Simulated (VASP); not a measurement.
# W (Im-3m) in VASP: further runs, part 3 of 3

VASP 6.6.1.

### 5 Electric field gradients, PBE (volume scaled by 1.04)

Input file INCAR:

```
SYSTEM = W
  ALGO = Normal
  EDIFF = 1E-8
  ENCUT = 520
  GGA = PE
  ISIF = 2
  ISMEAR = -1
  LASPH = .True.
  LCHARG = .False.
  LEFG = .True.
  LREAL = .False.
  LWAVE = .False.
  NBANDS = 13
  NELM = 100
  PREC = Accurate
  SIGMA = 0.08
```

Input file KPOINTS:

```
k-points
0
Gamma
  14 14 14
  0 0 0
```

Input file POSCAR:

```
W
1.0
   -1.6132245933      1.6132245933      1.6132245933
    1.6132245933     -1.6132245933      1.6132245933
    1.6132245933      1.6132245933     -1.6132245933
W
1
Direct
    0.0000000000      0.0000000000      0.0000000000
```

Potentials or basis: VASP PAW PBE potentials, release 64 (W_sv).

Started as:

```
> cat potpaw_PBE.64/W_sv/POTCAR > POTCAR
> mpirun -np 1 vasp_std > vasp.out
```

OUTCAR:

```text
SYSTEM = W
   EDIFF = 1E-8
   ENCUT = 520
   GGA = PE
   ISIF = 2
   ISMEAR = -1
   LASPH = .True.
   LREAL = .False.
   NELM = 100
   PREC = Accurate

 ion  position               nearest neighbor table
   1  0.000  0.000  0.000-

  LATTYP: Found a body centered cubic cell.
 ALAT       =     3.2264491866

  Lattice vectors:

 A1 = (  -1.6132245933,   1.6132245933,   1.6132245933)
 A2 = (   1.6132245933,  -1.6132245933,   1.6132245933)
 A3 = (   1.6132245933,   1.6132245933,  -1.6132245933)

Analysis of symmetry for initial positions (statically):
=====================================================================
 Subroutine PRICEL returns:
 Original cell was already a primitive cell.

 Routine SETGRP: Setting up the symmetry group for a
 body centered cubic supercell.

[... 565 lines left out ...]
  external PRESSURE =    -105.7581170 kB  Pullay stress =       0.0000000 kB

 VOLUME and BASIS-vectors are now :
 -----------------------------------------------------------------------------
  energy-cutoff  :      520.00
  volume of cell :       16.79
      direct lattice vectors                 reciprocal lattice vectors
    -1.613224593  1.613224593  1.613224593     0.000000000  0.309938245  0.309938245
     1.613224593 -1.613224593  1.613224593     0.309938245  0.000000000  0.309938245
     1.613224593  1.613224593 -1.613224593     0.309938245  0.309938245  0.000000000

 POSITION                                       TOTAL-FORCE (eV/Angst)
 -----------------------------------------------------------------------------------
      0.00000      0.00000      0.00000        -0.000000     -0.000000      0.000000
 -----------------------------------------------------------------------------------
    total drift:                                0.000000      0.000000     -0.000000

  FREE ENERGIE OF THE ION-ELECTRON SYSTEM (eV)
  ---------------------------------------------------
  free  energy   TOTEN  =       -12.9334182903 eV

  energy  without entropy=      -12.9215163939  energy(sigma->0) =      -12.92746734

 Electric field gradients (V/A^2)
---------------------------------------------------------------------
 ion       V_xx      V_yy      V_zz      V_xy      V_xz      V_yz
---------------------------------------------------------------------
   1      -0.000     0.000    -0.000    -0.000    -0.000    -0.000
---------------------------------------------------------------------

 Electric field gradients after diagonalization (V/A^2)
 (convention: |V_zz| > |V_xx| > |V_yy|)
----------------------------------------------------------------------
 ion       V_xx      V_yy      V_zz     asymmetry (V_yy - V_xx)/ V_zz
----------------------------------------------------------------------
   1       0.000     0.000    -0.001       0.000
----------------------------------------------------------------------

           NMR quadrupolar parameters

 Cq : quadrupolar parameter    Cq=e*Q*V_zz/h
 eta: asymmetry parameters     (V_yy - V_xx)/ V_zz
 Q  : nuclear electric quadrupole moment in mb (millibarn)
----------------------------------------------------------------------
 ion       Cq(MHz)       eta       Q (mb)
----------------------------------------------------------------------
   1      -0.000       0.000       1.000
----------------------------------------------------------------------
```

OSZICAR:

```text
N       E                     dE             d eps       ncg     rms          rms(c)
DAV:   1     0.833108407892E+02    0.83311E+02   -0.75220E+03  2704   0.120E+03
DAV:   2    -0.120345852897E+02   -0.95345E+02   -0.91752E+02  3109   0.311E+02
DAV:   3    -0.135959764142E+02   -0.15614E+01   -0.15564E+01  2954   0.390E+01
DAV:   4    -0.136027789080E+02   -0.68025E-02   -0.68024E-02  2999   0.282E+00
DAV:   5    -0.136028400386E+02   -0.61131E-04   -0.61131E-04  2954   0.254E-01    0.188E+01
DAV:   6    -0.130706322957E+02    0.53221E+00   -0.46901E-01  2779   0.899E+00    0.711E+00
DAV:   7    -0.129376481275E+02    0.13298E+00   -0.23095E-01  2959   0.598E+00    0.783E-01
DAV:   8    -0.129334278577E+02    0.42203E-02   -0.44877E-03  2769   0.823E-01    0.890E-02
DAV:   9    -0.129334231330E+02    0.47247E-05   -0.10016E-04  3037   0.120E-01    0.480E-02
DAV:  10    -0.129334176710E+02    0.54620E-05   -0.12031E-05  2869   0.471E-02    0.109E-02
DAV:  11    -0.129334185032E+02   -0.83214E-06   -0.27398E-07  2884   0.580E-03    0.599E-04
DAV:  12    -0.129334182956E+02    0.20760E-06   -0.68419E-09  2079   0.963E-04    0.133E-04
DAV:  13    -0.129334182825E+02    0.13085E-07   -0.45583E-10  1412   0.286E-04    0.455E-05
DAV:  14    -0.129334182903E+02   -0.77976E-08   -0.53898E-11  1392   0.978E-05
   1 F= -.12933418E+02 E0= -.12927467E+02  d E =-.119019E-01
```

stdout:

```text
POSCAR found type information on POSCAR W
 POSCAR found :  1 types and       1 ions
 scaLAPACK will be used
 LDA part: xc-table for (Slater+PW92), standard interpolation
 POSCAR, INCAR and KPOINTS ok, starting setup
 FFT: planning ... GRIDC
 FFT: planning ... GRID_SOFT
 FFT: planning ... GRID
 WAVECAR not read
 entering main loop
ion   1
```

It took 12 s on 1 thread of Intel Xeon Platinum 8488C (Sapphire Rapids), shared host; peak memory 0.15 GiB.

What came out:

| Property | Result |
| --- | --- |
| Free energy | -12.9334 eV |
| Pressure | -10.6 GPa |
| Band gap on the k mesh | zero (band 7 reaches 15.38 eV, above the bottom of band 8 at 9.48 eV) |

Caveat: without QUAD_EFG the Cq values of the log hold for a quadrupole moment of 1 mb, not for the nuclei; spin-orbit coupling is left out, which moves the levels of the heavy elements.

### 6 The runs side by side

```tsv
cell	gap on the mesh (eV)	pressure (GPa)
a = 2.739 Å, angles 109.5°, 1 atom	none	6.9
a = 2.758 Å, angles 109.5°, 1 atom	none	0.5
a = 2.776 Å, angles 109.5°, 1 atom	none	-5.3
a = 2.794 Å, angles 109.5°, 1 atom	none	-10.6
```

Alike in all rows: task electric field gradients; level PBE; potentials or basis VASP PAW PBE potentials, release 64 (W_sv); no spin polarisation; k mesh 14 × 14 × 14; cutoff (eV) 520; smearing fermi-dirac 0.08 eV.

Caveats: spin-orbit coupling is left out, which moves the levels of the heavy elements.

Absolute energies hang on the potentials; compare differences alone.
